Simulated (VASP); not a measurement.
Write the native input for VASP 6.6.1 that does the following.

```
Task                   : single point
Functional             : PBE
Potentials or basis    : VASP PAW PBE potentials, release 64 (Mg, Se)
Cutoff                 : 600 eV
k mesh                 : 4 × 4 × 4
Occupations            : gaussian, width 0.01 eV
Spin                   : no spin polarisation
Dipole correction      : no
Further INCAR settings : ALGO = Normal; EDIFF = 1e-06; NBANDS = 11
```

The structure of MgSe lies in POSCAR:

```
MgSe
1.0
    0.1389105638      2.9935103905      2.9935103905
    2.9935103905      0.1389105638      2.9935103905
    2.9935103905      2.9935103905      0.1389105638
Mg Se
1 1
Direct
    0.0043629483      0.0043629483      0.0043629483
    0.2456370517      0.2456370517      0.2456370517
```

This cell differs from its parent crystal: epitaxial 111 strain -4.0%.

The input as run:

INCAR

```
SYSTEM = MgSe
  ALGO = Normal
  EDIFF = 1E-6
  ENCUT = 600
  GGA = PE
  GGA_COMPAT = .False.
  ISIF = 2
  ISMEAR = 0
  LASPH = .True.
  LCHARG = .False.
  LREAL = .False.
  LWAVE = .False.
  NBANDS = 11
  NELM = 120
  PREC = Accurate
  SIGMA = 0.01
```

KPOINTS

```
k-points
0
Gamma
  4 4 4
  0 0 0
```

Potentials or basis: VASP PAW PBE potentials, release 64 (Mg, Se).

Command:

```bash
$ cat potpaw_PBE.64/Mg/POTCAR potpaw_PBE.64/Se/POTCAR > POTCAR
$ mpirun -np 1 vasp_std > vasp.out
```

Results of the run:

```
Pressure               : 3.9 GPa
Largest force          : 0.021 eV/Å
Band gap on the k mesh : 2.59 eV, direct
```

Caveat: the k points lie up to 0.47 Å⁻¹ apart; the cell differs from its parent crystal (epitaxial 111 strain -4.0%).

It took 5.8 s on 1 thread of Intel(R) Xeon(R) 6975P-C (Granite Rapids), on a shared host, peak memory 0.2 GiB.
